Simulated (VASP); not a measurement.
# CaS (Fm-3m) in VASP: notebook, part 2 of 2

VASP 6.6.1.

## Step 5: Single point, PBE

The input, INCAR:

```
ALGO = Normal ; EDIFF = 1E-6
ENCUT = 500 ; GGA = PE
GGA_COMPAT = False ; ISIF = 2
ISMEAR = 0 ; LASPH = True
LCHARG = False ; LREAL = False
LWAVE = False ; NBANDS = 15
NELM = 120 ; PREC = Accurate
SIGMA = 0.01
```

The input, KPOINTS:

```
k-points
0
Gamma
  3 3 3
```

The input, POSCAR:

```
CaS
1.0
    0.0000000000      2.6893801900      2.6893801900
    2.6893801900      0.0000000000      2.6893801900
    2.6893801900      2.6893801900      0.0000000000
Ca S
1 1
Direct
    0.0000000000      0.0000000000      0.0000000000
    0.5000000000      0.5000000000      0.5000000000
```

Potentials or basis: VASP PAW PBE potentials, release 64 (Ca_sv, S).

Launch:

```sh
cat potpaw_PBE.64/Ca_sv/POTCAR potpaw_PBE.64/S/POTCAR > POTCAR
mpirun -np 1 vasp_std > vasp.out
```

OUTCAR:

```text
EDIFF = 1E-6
   ENCUT = 500
   GGA = PE
   ISIF = 2
   ISMEAR = 0
   LASPH = True
   LREAL = False
   NELM = 120
   PREC = Accurate

 ion  position               nearest neighbor table
   1  0.000  0.000  0.000-   2 2.69   2 2.69   2 2.69   2 2.69   2 2.69   2 2.69
   2  0.500  0.500  0.500-   1 2.69   1 2.69   1 2.69   1 2.69   1 2.69   1 2.69

  LATTYP: Found a face centered cubic cell.
 ALAT       =     5.3787603800

  Lattice vectors:

 A1 = (   0.0000000000,   2.6893801900,   2.6893801900)
 A2 = (   2.6893801900,   0.0000000000,   2.6893801900)
 A3 = (   2.6893801900,   2.6893801900,   0.0000000000)

Analysis of symmetry for initial positions (statically):
=====================================================================
 Subroutine PRICEL returns:
 Original cell was already a primitive cell.

 Routine SETGRP: Setting up the symmetry group for a
 face centered cubic supercell.

 Subroutine GETGRP returns: Found 48 space group operations
 (whereof 48 operations were pure point group operations)
 out of a pool of 48 trial point group operations.

The static configuration has the point symmetry O_h .

Analysis of symmetry for dynamics (positions and initial velocities):
=====================================================================
 Subroutine PRICEL returns:
 Original cell was already a primitive cell.

 Routine SETGRP: Setting up the symmetry group for a
 face centered cubic supercell.

 Subroutine GETGRP returns: Found 48 space group operations
 (whereof 48 operations were pure point group operations)
 out of a pool of 48 trial point group operations.

The dynamic configuration has the point symmetry O_h .

 Subroutine INISYM returns: Found 48 space group operations
 (whereof 48 operations are pure point group operations),
 and found     1 'primitive' translations

----------------------------------------------------------------------------------------

                                     Primitive cell

[... 98 lines left out ...]
   LEPSILON=     F    determine dielectric tensor
   LRPA    =     F    only Hartree local field effects (RPA)
 non-spin polarized calculation
 Gauss-broadening in eV      SIGMA  =   0.01
  energy-cutoff  :      500.00
  volume of cell :       38.90
 maximum number of plane-waves:      1002
   NGX = 13   NGY = 13   NGZ = 13

 number of electron      16.0000001 magnetization

 Free energy of the ion-electron system (eV)
  ---------------------------------------------------
  ext. energy  EPLUGINS =         0.00000000
  ---------------------------------------------------
  free energy    TOTEN  =        -9.94791870 eV

  energy without entropy =       -9.94791870  energy(sigma->0) =       -9.94791870

 E-fermi :   4.2165     XC(G=0): -10.0628

 val. band max:        4.1348188354   @ k =   0.0000   0.0000   0.0000
 cond. band min:       6.3564407339   @ k =   0.3333   0.3333   0.0000
 fundamental gap:      2.2216218985
 Fermi energy:         4.2165295104

 k-point     1 :       0.0000    0.0000    0.0000
  band No.  band energies     occupation
      1     -34.6067      2.00000
      2     -15.6035      2.00000
      3     -15.6035      2.00000
      4     -15.6035      2.00000
      5      -7.8213      2.00000
      6       4.1348      2.00000
      7       4.1348      2.00000
      8       4.1348      2.00000
      9       8.1222      0.00000
     10       8.1222      0.00000
     11       8.1222      0.00000
     12       8.8749      0.00000
     13       8.8749      0.00000
     14       9.4367      0.00000
[... 41 lines left out ...]
      2     -15.8279      2.00000
      3     -15.7806      2.00000
      4     -15.6585      2.00000
      5      -6.7208      2.00000
      6       1.3857      2.00000
      7       1.9264      2.00000
      8       2.7012      2.00000
      9       8.5490      0.00000
     10      10.4928      0.00000
     11      10.6558      0.00000
     12      10.9156      0.00000
     13      12.0670      0.00000
     14      13.2095      0.00000
     15      14.6681      0.00000

------------------------ aborting loop because EDIFF is reached ----------------------------------------

  FORCE on cell =-STRESS in cart. coord.  units (eV):
  Direction    XX          YY          ZZ          XY          YZ          ZX
  --------------------------------------------------------------------------------------
  -------------------------------------------------------------------------------------
  Total        3.9287474      3.9287474      3.9287474     -0.0000000      0.0000000     -0.0000000
  in kB      161.7998390    161.7998390    161.7998390     -0.0000000      0.0000000     -0.0000000
  external PRESSURE =     161.7998390 kB  Pullay stress =       0.0000000 kB

 VOLUME and BASIS-vectors are now :
 -----------------------------------------------------------------------------
  energy-cutoff  :      500.00
  volume of cell :       38.90
      direct lattice vectors                 reciprocal lattice vectors
     0.000000000  2.689380190  2.689380190    -0.185916443  0.185916443  0.185916443
     2.689380190  0.000000000  2.689380190     0.185916443 -0.185916443  0.185916443
     2.689380190  2.689380190  0.000000000     0.185916443  0.185916443 -0.185916443

 POSITION                                       TOTAL-FORCE (eV/Angst)
 -----------------------------------------------------------------------------------
      0.00000      0.00000      0.00000         0.000000      0.000000     -0.000000
      2.68938      2.68938      2.68938         0.000000      0.000000      0.000000
 -----------------------------------------------------------------------------------
    total drift:                                0.000000      0.000000      0.000000

  FREE ENERGIE OF THE ION-ELECTRON SYSTEM (eV)
  ---------------------------------------------------
  free  energy   TOTEN  =        -9.9479186957 eV

  energy  without entropy=       -9.9479186957  energy(sigma->0) =       -9.94791870
```

OSZICAR:

```text
N       E                     dE             d eps       ncg     rms          rms(c)
DAV:   1     0.101389841485E+03    0.10139E+03   -0.78451E+03   120   0.997E+02
DAV:   2    -0.613409823955E+01   -0.10752E+03   -0.10212E+03   148   0.246E+02
DAV:   3    -0.100422122558E+02   -0.39081E+01   -0.38678E+01   148   0.457E+01
DAV:   4    -0.102163002335E+02   -0.17409E+00   -0.17398E+00   166   0.822E+00
DAV:   5    -0.102173494588E+02   -0.10492E-02   -0.10491E-02   155   0.736E-01    0.539E+00
DAV:   6    -0.996429140192E+01    0.25306E+00   -0.33976E-01   141   0.310E+00    0.380E+00
DAV:   7    -0.994322850781E+01    0.21063E-01   -0.13262E-01   164   0.224E+00    0.194E+00
DAV:   8    -0.994806668030E+01   -0.48382E-02   -0.14554E-02   148   0.117E+00    0.191E-01
DAV:   9    -0.994776699657E+01    0.29968E-03   -0.98259E-04   134   0.367E-01    0.686E-02
DAV:  10    -0.994787534211E+01   -0.10835E-03   -0.17178E-04   156   0.106E-01    0.325E-02
DAV:  11    -0.994791948434E+01   -0.44142E-04   -0.66377E-05   127   0.723E-02    0.253E-02
DAV:  12    -0.994791869570E+01    0.78864E-06   -0.52656E-06   134   0.162E-02
   1 F= -.99479187E+01 E0= -.99479187E+01  d E =-.632175E-32
```

stdout:

```text
POSCAR found type information on POSCAR CaS
 POSCAR found :  2 types and       2 ions
 scaLAPACK will be used
 LDA part: xc-table for (Slater+PW92), standard interpolation
 POSCAR, INCAR and KPOINTS ok, starting setup
 FFT: planning ... GRIDC
 FFT: planning ... GRID_SOFT
 FFT: planning ... GRID
 WAVECAR not read
 entering main loop
```

It took 5.4 s on 1 thread of Intel Xeon Platinum 8375C at 2.90GHz (Ice Lake), shared host; peak memory 0.15 GiB.

Results:

```
Free energy            : -9.9479 eV
Pressure               : 16.2 GPa
Band gap on the k mesh : 2.22 eV, indirect (least direct gap 3.04 eV)
```

Caveat: the k points lie up to 0.67 Å⁻¹ apart. PBE gaps usually lie below the measured ones, often by a third to a half.

## Step 6: Single point, PBE

The input, INCAR:

```
SYSTEM = CaS
ALGO     = Normal         ! electronic algorithm
EDIFF    = 1E-6           ! SCF threshold, eV
ENCUT    = 500            ! plane-wave cutoff, eV
GGA      = PE             ! functional
GGA_COMPAT= .False.      
ISIF     = 2              ! what is computed and relaxed
ISMEAR   = 0              ! smearing method
LASPH    = .True.         ! aspherical terms in the spheres
LCHARG   = .False.        ! write CHGCAR
LREAL    = .False.        ! projectors in reciprocal space
LWAVE    = .False.        ! write WAVECAR
NBANDS   = 15             ! bands
NELM     = 120            ! most SCF steps
PREC     = Accurate       ! precision mode
SIGMA    = 0.01           ! smearing width, eV
```

The input, KPOINTS:

```
k-points
0
Gamma
  3 3 3
  0 0 0
```

POSCAR is that of step 5.

Potentials or basis: VASP PAW PBE potentials, release 64 (Ca_sv, S).

Launch:

```sh
cat potpaw_PBE.64/Ca_sv/POTCAR potpaw_PBE.64/S/POTCAR > POTCAR
mpirun -np 1 vasp_std > vasp.out
```

It took 5.9 s on 1 thread of Intel Xeon Platinum 8375C at 2.90GHz (Ice Lake), shared host; peak memory 0.14 GiB.

It converged, with:

```yaml
Free_energy: -9.9479 eV
Pressure: 16.2 GPa
Band_gap_on_the_k_mesh: 2.22 eV, indirect (least direct gap 3.04 eV)
```

Levels at points of the mesh, in eV from the valence-band top:
| k point | band 6 | band 7 | band 8 | band 9 | band 10 | band 11 |
| --- | --- | --- | --- | --- | --- | --- |
| (0.00, 0.00, 0.00) | 0.00 | 0.00 | 0.00 | 3.99 | 3.99 | 3.99 |

Caveat: the k points lie up to 0.67 Å⁻¹ apart. A k mesh can miss the band edges.

## Step 7: Overview

```csv
cell,k mesh,gap on the mesh (eV),pressure (GPa)
"a = 3.803 Å, angles 60.0°, 2 atoms",2 × 2 × 2,1.61,20.8
"a = 3.959 Å, angles 60.0°, 2 atoms",2 × 2 × 2,2.02,7.8
"a = 3.803 Å, angles 60.0°, 2 atoms",3 × 3 × 3,2.22,16.2
```

Alike in all rows: task single point; level PBE; potentials or basis VASP PAW PBE potentials, release 64 (Ca_sv, S); no spin polarisation; cutoff (eV) 500; smearing gaussian 0.01 eV.

Caveats: all runs use coarse meshes.

Total energies depend on the potentials used, so only differences within one code and one set of settings carry meaning.
